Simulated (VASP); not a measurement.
# MgO (Fm-3m) in VASP: notebook

Runs on MgO. Level: PBEsol. Tasks: single point, relaxation of cell and atoms.

All numbers are computed with VASP 6.6.1; they aren't measurements. Logs are shortened: lines on timing, memory, paths and dates and some standing lists are left out, and cuts for length are marked.

**1. The cell of the first run**

The structure is cubic, space group Fm-3m (No. 225). The conventional cell has a = 3.933 Å, b = 3.933 Å, c = 3.933 Å, α = 90.00°, β = 90.00°, γ = 90.00°. Mg (site symmetry m-3m) has 6 O at 1.97 Å within 2.6 Å. O (site symmetry m-3m) has 6 Mg at 1.97 Å within 2.6 Å.

**2. Single point, PBEsol**

Contents of INCAR:

```
SYSTEM = MgO
PREC = Accurate
ENCUT = 600
EDIFF = 1E-6
ISMEAR = 0
SIGMA = 0.01
LREAL = .FALSE.
LASPH = .TRUE.
NELM = 120
ALGO = Normal
ISIF = 2
LWAVE = .FALSE.
LCHARG = .FALSE.
GGA = PS
NBANDS = 11
GGA_COMPAT = .FALSE.
```

Contents of KPOINTS:

```
Automatic mesh
0
G
  10 10 10
  0 0 0
```

Contents of POSCAR:

```
MgO
1.0
    0.0000000000      1.9665173969      1.9665173969
    1.9665173969      0.0000000000      1.9665173969
    1.9665173969      1.9665173969      0.0000000000
Mg O
1 1
Direct
    0.0000000000      0.0000000000      0.0000000000
    0.5000000000      0.5000000000      0.5000000000
```

Potentials or basis: VASP PAW PBE potentials, release 64 (Mg, O).

The run is started by

```console
> cat potpaw_PBE.64/Mg/POTCAR potpaw_PBE.64/O/POTCAR > POTCAR
> mpirun -np 1 vasp_std > vasp.out
```

OUTCAR:

```text
SYSTEM = MgO
   PREC = Accurate
   ENCUT = 600
   EDIFF = 1E-6
   ISMEAR = 0
   LREAL = .FALSE.
   LASPH = .TRUE.
   NELM = 120
   ISIF = 2
   GGA = PS

 ion  position               nearest neighbor table
   1  0.000  0.000  0.000-   2 1.97   2 1.97   2 1.97   2 1.97   2 1.97   2 1.97
   2  0.500  0.500  0.500-   1 1.97   1 1.97   1 1.97   1 1.97   1 1.97   1 1.97

  LATTYP: Found a face centered cubic cell.
 ALAT       =     3.9330347938

  Lattice vectors:

 A1 = (   0.0000000000,   1.9665173969,   1.9665173969)
 A2 = (   1.9665173969,   0.0000000000,   1.9665173969)
 A3 = (   1.9665173969,   1.9665173969,   0.0000000000)

Analysis of symmetry for initial positions (statically):
=====================================================================
 Subroutine PRICEL returns:
 Original cell was already a primitive cell.

 Routine SETGRP: Setting up the symmetry group for a
 face centered cubic supercell.

 Subroutine GETGRP returns: Found 48 space group operations
 (whereof 48 operations were pure point group operations)
 out of a pool of 48 trial point group operations.

The static configuration has the point symmetry O_h .

Analysis of symmetry for dynamics (positions and initial velocities):
=====================================================================
 Subroutine PRICEL returns:
 Original cell was already a primitive cell.

 Routine SETGRP: Setting up the symmetry group for a
 face centered cubic supercell.

 Subroutine GETGRP returns: Found 48 space group operations
 (whereof 48 operations were pure point group operations)
 out of a pool of 48 trial point group operations.

The dynamic configuration has the point symmetry O_h .

 Subroutine INISYM returns: Found 48 space group operations
 (whereof 48 operations are pure point group operations),
 and found     1 'primitive' translations

----------------------------------------------------------------------------------------

                                     Primitive cell

  volume of cell :      15.2098

  direct lattice vectors                    reciprocal lattice vectors
     0.000000000  1.966517397  1.966517397    -0.254256586  0.254256586  0.254256586
     1.966517397  0.000000000  1.966517397     0.254256586 -0.254256586  0.254256586
     1.966517397  1.966517397  0.000000000     0.254256586  0.254256586 -0.254256586

  length of vectors
     2.781075573  2.781075573  2.781075573     0.440385325  0.440385325  0.440385325

  position of ions in fractional coordinates (direct lattice)
     0.000000000  0.000000000  0.000000000
     0.500000000  0.500000000  0.500000000

  ion indices of the primitive-cell ions
   primitive index   ion index
                 1           1
                 2           2

----------------------------------------------------------------------------------------

 KPOINTS: Automatic mesh

Automatic generation of k-mesh.
 Grid dimensions read from file:
 generate k-points for:   10   10   10

 Generating k-lattice:

  Cartesian coordinates                     Fractional coordinates (reciprocal lattice)
    -0.025425659  0.025425659  0.025425659     0.100000000  0.000000000  0.000000000
     0.025425659 -0.025425659  0.025425659     0.000000000  0.100000000  0.000000000
     0.025425659  0.025425659 -0.025425659     0.000000000  0.000000000  0.100000000

  Length of vectors
     0.044038533  0.044038533  0.044038533

  Shift w.r.t. Gamma in fractional coordinates (k-lattice)
     0.000000000  0.000000000  0.000000000

 Subroutine IBZKPT returns following result:
 ===========================================

 Found     47 irreducible k-points:

 Following reciprocal coordinates:
            Coordinates               Weight
  0.000000  0.000000  0.000000      1.000000
  0.100000  0.000000  0.000000      8.000000
  0.200000  0.000000  0.000000      8.000000
  0.300000  0.000000  0.000000      8.000000
  0.400000  0.000000  0.000000      8.000000
  0.500000  0.000000  0.000000      4.000000
[... 16 lines left out ...]
  0.300000  0.300000  0.000000      6.000000
  0.400000  0.300000  0.000000     24.000000
 [... further k-points ...]
   k-points           NKPTS =     47   k-points in BZ     NKDIM =     47   number of bands    NBANDS=     11
   number of dos      NEDOS =    301   number of ions     NIONS =      2
   total plane-waves  NPLWV =  13824
   dimension x,y,z NGX =    24 NGY =   24 NGZ =   24
   dimension x,y,z NGXF=    48 NGYF=   48 NGZF=   48
   ions per type =               1   1
   NGX,Y,Z   is equivalent  to a cutoff of  14.35, 14.35, 14.35 a.u.
   NGXF,Y,Z  is equivalent  to a cutoff of  28.69, 28.69, 28.69 a.u.
 SYSTEM =  MgO
   PREC   = accura    normal or accurate (medium, high low for compatibility)
   ISTART =      0    job   : 0-new  1-cont  2-samecut
   ICHARG =      2    charge: 1-file 2-atom 10-const
   ISPIN  =      1    spin polarized calculation?
   LNONCOLLINEAR =      F non collinear calculations
   LSORBIT =      F    spin-orbit coupling
   LASPH  =      T    aspherical Exc in radial PAW
   ENCUT  =  600.0 eV  44.10 Ry    6.64 a.u.   5.55  5.55  5.55*2*pi/ulx,y,z
   NELM   =    120;   NELMIN=  2; NELMDL= -5     # of ELM steps
   EDIFF  = 0.1E-05   stopping-criterion for ELM
   LREAL  =      F    real-space projection
   EDIFFG = 0.1E-04   stopping-criterion for IOM
   NSW    =      0    number of steps for IOM
   IBRION =     -1    ionic relax: 0-MD 1-quasi-New 2-CG
   NFREE  =      0    steps in history (QN), initial steepest desc. (CG)
   ISIF   =      2    stress and relaxation
   ISYM   =      2    0-nonsym 1-usesym 2-fastsym
   POTIM  = 0.5000    time-step for ionic-motion
   TEBEG  =    0.0;   TEEND  =   0.0 temperature during run
   PSTRESS=    0.0 pullay stress
   NELECT =       8.0000    total number of electrons
   NUPDOWN=      -1.0000    fix difference up-down
   EMIN   =  10.00;   EMAX   =-10.00  energy-range for DOS
   EFERMI =   0.00;   METHOD = LEGACY
   ISMEAR =     0;   SIGMA  =   0.01  broadening in eV -4-tet -1-fermi 0-gaus
   EFERMI_NEDOS =   21; number of points for ismear=-14 and -15
   IALGO  =     38    algorithm
   IMIX   =      4    mixing-type and parameters
     AMIX     =   0.40;   BMIX     =  1.00
     AMIX_MAG =   1.60;   BMIX_MAG =  1.00
  volume/ion in A,a.u.               =       7.60        51.32
  Fermi-wavevector in a.u.,A,eV,Ry     =   1.321489  2.497253 23.760322  1.746334
  Thomas-Fermi vector in A             =   2.451239
   LORBIT       =      0    0 simple, 1 ext, 2 COOP (PROOUT), +10 PAW based schemes
   GGA     = PS    functional components
   LHFCALC =     F    Hartree Fock is set to
   AEXX    =    0.0000 exact exchange contribution
   IVDW    =     0    specifies the selected vdW correction
   LEPSILON=     F    determine dielectric tensor
   LRPA    =     F    only Hartree local field effects (RPA)
 non-spin polarized calculation
 Gauss-broadening in eV      SIGMA  =   0.01
  energy-cutoff  :      600.00
  volume of cell :       15.21
 maximum number of plane-waves:       531
 NGX is ok and might be reduce to    24

 number of electron       8.0000002 magnetization

 Free energy of the ion-electron system (eV)
  ---------------------------------------------------
  ext. energy  EPLUGINS =         0.00000000
  ---------------------------------------------------
  free energy    TOTEN  =       -12.05888297 eV

  energy without entropy =      -12.05888297  energy(sigma->0) =      -12.05888297

 E-fermi :   4.9169     XC(G=0): -12.3457

 val. band max:        4.7967121217   @ k =   0.0000   0.0000   0.0000
 cond. band min:      11.6949957958   @ k =   0.0000   0.0000   0.0000
 fundamental gap:      6.8982836741
 Fermi energy:         4.9168894204

 k-point     1 :       0.0000    0.0000    0.0000
  band No.  band energies     occupation
      1     -13.6142      2.00000
      2       4.7967      2.00000
      3       4.7967      2.00000
      4       4.7967      2.00000
      5      11.6950      0.00000
      6      21.5475      0.00000
      7      21.5475      0.00000
      8      21.5475      0.00000
      9      25.9707      0.00000
     10      28.1176      0.00000
     11      28.1177      0.00000

 k-point     2 :       0.1000    0.0000    0.0000
  band No.  band energies     occupation
      1     -13.4641      2.00000
      2       4.0854      2.00000
      3       4.6979      2.00000
      4       4.6979      2.00000
      5      12.3005      0.00000
      6      20.2218      0.00000
      7      21.8700      0.00000
      8      21.8700      0.00000
      9      27.6538      0.00000
     10      27.6538      0.00000
     11      28.0180      0.00000

 k-point     3 :       0.2000    0.0000    0.0000
  band No.  band energies     occupation
      1     -13.0455      2.00000
      2       2.5277      2.00000
      3       4.4495      2.00000
      4       4.4495      2.00000
      5      13.4197      0.00000
      6      18.8041      0.00000
      7      22.6255      0.00000
      8      22.6255      0.00000
      9      27.1037      0.00000
     10      27.1037      0.00000
     11      30.2878      0.00000

 k-point     4 :       0.3000    0.0000    0.0000
  band No.  band energies     occupation
      1     -12.4639      2.00000
      2       0.8673      2.00000
      3       4.1602      2.00000
      4       4.1602      2.00000
      5      14.0086      0.00000
      6      18.6427      0.00000
      7      23.1686      0.00000
      8      23.1686      0.00000
      9      27.5289      0.00000
     10      27.5289      0.00000
     11      29.9135      0.00000

 k-point     5 :       0.4000    0.0000    0.0000
  band No.  band energies     occupation
      1     -11.9211      2.00000
      2      -0.4031      2.00000
      3       3.9388      2.00000
      4       3.9388      2.00000
      5      13.9820      0.00000
      6      19.3277      0.00000
      7      23.2157      0.00000
      8      23.2157      0.00000
      9      28.9325      0.00000
     10      28.9325      0.00000
     11      29.2094      0.00000
[... 211 lines left out ...]
 k-point    21 :      -0.3000    0.2000    0.0000
  band No.  band energies     occupation
      1     -11.8188      2.00000
      2       0.3301      2.00000
      3       2.4788      2.00000
      4       3.8672      2.00000
      5      15.7730      0.00000
      6      18.1196      0.00000
      7      21.4296      0.00000
      8      24.5452      0.00000
      9      26.8563      0.00000
     10      28.4466      0.00000
     11      33.5486      0.00000

 k-point    22 :      -0.2000    0.2000    0.0000
  band No.  band energies     occupation
      1     -12.2961      2.00000
      2       1.1171      2.00000
      3       3.0661      2.00000
      4       4.1361      2.00000
      5      15.3162      0.00000
      6      17.6371      0.00000
      7      22.2165      0.00000
      8      24.6273      0.00000
      9      25.0953      0.00000
     10      28.5173      0.00000
     11      33.3451      0.00000

 k-point    23 :       0.3000    0.3000    0.0000
  band No.  band energies     occupation
      1     -12.1856      2.00000
      2       1.0061      2.00000
      3       3.6140      2.00000
      4       3.6140      2.00000
      5      15.3583      0.00000
      6      15.9413      0.00000
      7      21.5157      0.00000
      8      25.1792      0.00000
      9      25.1792      0.00000
     10      31.1840      0.00000
     11      36.6168      0.00000

 k-point    24 :       0.4000    0.3000    0.0000
  band No.  band energies     occupation
      1     -11.8150      2.00000
      2       0.4386      2.00000
      3       3.1435      2.00000
      4       3.4269      2.00000
      5      15.0441      0.00000
      6      16.8087      0.00000
      7      20.6107      0.00000
      8      25.6722      0.00000
      9      25.9268      0.00000
     10      32.1650      0.00000
     11      36.1196      0.00000

 [... further k-points ...]

------------------------ aborting loop because EDIFF is reached ----------------------------------------

  FORCE on cell =-STRESS in cart. coord.  units (eV):
  Direction    XX          YY          ZZ          XY          YZ          ZX
  --------------------------------------------------------------------------------------
  -------------------------------------------------------------------------------------
  Total        4.7416184      4.7416184      4.7416184     -0.0000000     -0.0000000      0.0000000
  in kB      499.4750633    499.4750633    499.4750633     -0.0000000     -0.0000000      0.0000000
  external PRESSURE =     499.4750633 kB  Pullay stress =       0.0000000 kB

 VOLUME and BASIS-vectors are now :
 -----------------------------------------------------------------------------
  energy-cutoff  :      600.00
  volume of cell :       15.21
      direct lattice vectors                 reciprocal lattice vectors
     0.000000000  1.966517397  1.966517397    -0.254256586  0.254256586  0.254256586
     1.966517397  0.000000000  1.966517397     0.254256586 -0.254256586  0.254256586
     1.966517397  1.966517397  0.000000000     0.254256586  0.254256586 -0.254256586

 POSITION                                       TOTAL-FORCE (eV/Angst)
 -----------------------------------------------------------------------------------
      0.00000      0.00000      0.00000        -0.000000     -0.000000     -0.000000
      1.96652      1.96652      1.96652         0.000000      0.000000      0.000000
 -----------------------------------------------------------------------------------
    total drift:                               -0.000000     -0.000000      0.000000

  FREE ENERGIE OF THE ION-ELECTRON SYSTEM (eV)
  ---------------------------------------------------
  free  energy   TOTEN  =       -12.0588829732 eV

  energy  without entropy=      -12.0588829732  energy(sigma->0) =      -12.05888297
```

Wall time 6 s (1 thread of Intel Xeon Platinum 8375C at 2.90GHz (Ice Lake), shared host); peak memory 0.14 GiB.

What came out:

```yaml
Free_energy: -12.0589 eV
Pressure: 49.9 GPa
Band_gap_on_the_k_mesh: 6.90 eV
```

Levels at points of the mesh, in eV from the valence-band top:
| k point | band 2 | band 3 | band 4 | band 5 | band 6 | band 7 |
| --- | --- | --- | --- | --- | --- | --- |
| (0.00, 0.00, 0.00) | 0.00 | 0.00 | 0.00 | 6.90 | 16.75 | 16.75 |
| (0.50, 0.00, 0.00) | -5.68 | -0.94 | -0.94 | 9.11 | 14.92 | 18.38 |
| (0.50, 0.50, 0.00) | -5.06 | -1.68 | -1.68 | 9.05 | 12.29 | 15.31 |

Caveat: the cell stands under pressure; the PAW data sets were made with another functional, which shifts forces and pressure a little.

**3. Relaxation of cell and atoms, PBEsol, target pressure 50 GPa, at which the enthalpy is minimised**

This run uses another cell than the first one, of 9.36 Å³/atom.

Contents of INCAR:

```
PREC = Accurate
ENCUT = 600
EDIFF = 1E-7
ISMEAR = 0
SIGMA = 0.01
LREAL = F
LASPH = T
NELM = 120
ALGO = Normal
ISIF = 3
LWAVE = F
LCHARG = F
GGA = PS
IBRION = 2
NSW = 80
EDIFFG = -0.001
PSTRESS = 500.0
GGA_COMPAT = F
NELMIN = 4
```

Contents of KPOINTS:

```
regular mesh
0
Gamma
  10 10 10
```

Contents of POSCAR:

```
MgO
1.0
    0.0000000000      2.1070853427      2.1070853427
    2.1070853427      0.0000000000      2.1070853427
    2.1070853427      2.1070853427      0.0000000000
Mg O
1 1
Direct
    0.0000000000      0.0000000000      0.0000000000
    0.5000000000      0.5000000000      0.5000000000
```

Potentials or basis: VASP PAW PBE potentials, release 64 (Mg, O).

The run is started by

```console
> cat potpaw_PBE.64/Mg/POTCAR potpaw_PBE.64/O/POTCAR > POTCAR
> mpirun -np 1 vasp_std > vasp.out
```

It took 25 s on 1 thread of Intel Xeon Platinum 8375C at 2.90GHz (Ice Lake), shared host; peak memory 0.15 GiB.

It converged, with:

| Quantity | Value |
| --- | --- |
| Free energy | -12.0689 eV |
| Relaxed volume | 7.60 Å³/atom |
| Relaxed cell | a = 2.781 Å, b = 2.781 Å, c = 2.781 Å, α = 60.00°, β = 60.00°, γ = 60.00° |
| Space group after relaxing (to 0.1 Å) | Fm-3m (No. 225) |
| Energy change on relaxing (the run minimises the enthalpy) | +223.3 meV/atom |
| Ionic steps | 7 |
| Pressure after relaxing | 50.0 GPa |
| Band gap on the k mesh | 6.90 eV |

The path:
```csv
step,energy change (eV),largest force (eV/Å),pressure (GPa),volume (Å³)
1,0.0000,0.0000,-0.72,18.71
2,2.7731,0.0000,194.17,11.78
3,0.3894,0.0000,45.70,15.40
4,0.4330,0.0000,49.00,15.25
5,0.4530,0.0000,50.49,15.19
6,0.4387,0.0000,49.43,15.23
7,0.4465,0.0000,50.01,15.21
```

Final structure:
```
Mg O
1.0
     0.00000    1.96637    1.96637
     1.96637    0.00000    1.96637
     1.96637    1.96637    0.00000
Mg O
1 1
Direct
  0.00000 0.00000 0.00000
  0.50000 0.50000 0.50000
```

Levels at points of the mesh, in eV from the valence-band top:
| k point | band 1 | band 2 | band 3 | band 4 | band 5 | band 6 | band 7 | band 8 |
| --- | --- | --- | --- | --- | --- | --- | --- | --- |
| (0.00, 0.00, 0.00) | -18.41 | 0.00 | 0.00 | 0.00 | 6.90 | 16.76 | 16.76 | 16.76 |
| (0.50, 0.00, 0.00) | -16.49 | -5.69 | -0.94 | -0.94 | 9.12 | 14.92 | 18.38 | 18.38 |
| (0.50, 0.50, 0.00) | -16.16 | -5.06 | -1.68 | -1.68 | 9.06 | 12.30 | 15.31 | 22.20 |

Caveat: the cell is relaxed towards a set pressure, so the run minimises the enthalpy, not the energy; the volume moved by over 15 % at a fixed basis, so the end points are rough; the PAW data sets were made with another functional, which shifts forces and pressure a little.
